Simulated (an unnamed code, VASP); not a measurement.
**Two plane-wave programs on Cd2SnO3**

```
Cd Sn O
1.0
     2.86946   -5.45533    0.00000
     2.86946    5.45533    0.00000
     0.00000    0.00000    3.35260
Cd Sn O
2 1 3
Direct
  0.00000 0.50000 0.50000
  0.50000 0.00000 0.50000
  0.50000 0.50000 0.00000
  0.29409 0.70591 0.00000
  0.70591 0.29409 0.00000
  0.00000 0.00000 0.50000
```

Change from the starting cell: species swapped into the CeGa2Cu3 type (Cmmm, No. 65).

Alike in both runs: functional PBE; k mesh 4 × 4 × 6; occupations gaussian, width 0.1 eV; no spin polarisation.

The unnamed code relaxed the structure, and its values are those at the end. VASP's run is a single point on that final structure, the one shown.

|  | VASP | unnamed code |
| --- | --- | --- |
| version | VASP 6.6.1 | unnamed code |
| potentials or method | VASP PAW PBE potentials, release 64 (Cd, Sn_d, O) | scalar-relativistic, plane waves, PAW |
| plane-wave cutoff (eV) | 520 | 420 |
| valence electrons in the cell | 56 | 72 |

```csv
,VASP,unnamed code,unnamed code less VASP
gap on the k mesh at the Fermi level (eV),none,none,-
pressure (GPa),0.8,0.1,-0.76
rms of the force components (eV/Å),0.028,0.013,-0.0145
```

A gap of «none» marks a metal or a gap that the smearing closes. VASP's potentials hold 56 valence electrons a cell and the unnamed code's 72, so a difference there can come from the potentials and not from the codes.

How long it took:

- unnamed code: 30 s of wall time on 1 thread of an Intel Xeon at 2.7 GHz, started by `dft run input.yaml --threads 1 --pin off --max-ram 2560MiB --backend cpu --events-out ev --progress --plain --runs-dir out`.

Each run was timed once on a host shared with other jobs, which can slow it. The unnamed code's time covers its whole relaxation, of 3 steps. The unnamed code was a development build. These times show the scale of the cost.
